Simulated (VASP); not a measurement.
Runs of VASP 6.6.1 on Cs. The structure is that of space group P6_3/mmc (No. 194), or close to it. The cells are those of the table. This isn't the form of Cs at room conditions, which is bcc.

| cell | k mesh | gap on the mesh (eV) | pressure (GPa) |
| --- | --- | --- | --- |
| a = 5.252, b = 5.252, c = 8.607 Å, angles 90.0, 90.0, 120.0°, 2 atoms | 8 × 8 × 4 | none | 0.3 |
| a = 5.553, b = 5.553, c = 9.100 Å, angles 90.0, 90.0, 120.0°, 2 atoms | 8 × 8 × 4 | none | -0.1 |
| a = 5.331, b = 5.331, c = 8.736 Å, angles 90.0, 90.0, 120.0°, 2 atoms | 8 × 8 × 4 | none | (a) |
| a = 5.481, b = 5.481, c = 8.982 Å, angles 90.0, 90.0, 120.0°, 2 atoms | 8 × 8 × 4 | none | 0.0 |
| a = 5.407, b = 5.407, c = 8.861 Å, angles 90.0, 90.0, 120.0°, 2 atoms | 8 × 8 × 4 | none | 0.1 |
| a = 5.481, b = 5.481, c = 8.982 Å, angles 90.0, 90.0, 120.0°, 2 atoms | 7 × 7 × 4 | none | 0.0 |
| a = 5.623, b = 5.623, c = 9.215 Å, angles 90.0, 90.0, 120.0°, 2 atoms | 8 × 8 × 4 | none | -0.1 |
| a = 5.692, b = 5.692, c = 9.328 Å, angles 90.0, 90.0, 120.0°, 2 atoms | 8 × 8 × 4 | none | -0.2 |
| a = 5.481, b = 5.481, c = 8.982 Å, angles 90.0, 90.0, 120.0°, 2 atoms | 11 × 11 × 6 | none | 0.0 |

Alike in all rows: task single point; level PBE; potentials or basis VASP PAW PBE potentials, release 64 (Cs_sv); no spin polarisation; cutoff (eV) 520; smearing fermi-dirac 0.1 eV.

Problem. Fill in the values left out.

Solution. (a) 0.2.

Caveats: spin-orbit coupling is left out, which moves the levels of the heavy elements.

A k mesh can miss the band edges, and the runs leave out spin-orbit coupling on Cs.

A gap of «none» marks levels without a gap at the run's occupations.

Time and hardware: 9 timed runs behind this (PBE single point; inputs of 2 atoms) took 34 to 89 s of wall time each (median 43 s), on one MPI rank of AMD EPYC 9R45 (Zen 5). Launch command: `mpirun -np 1 vasp_std > vasp.out`. The hosts were shared, so the times are rough.
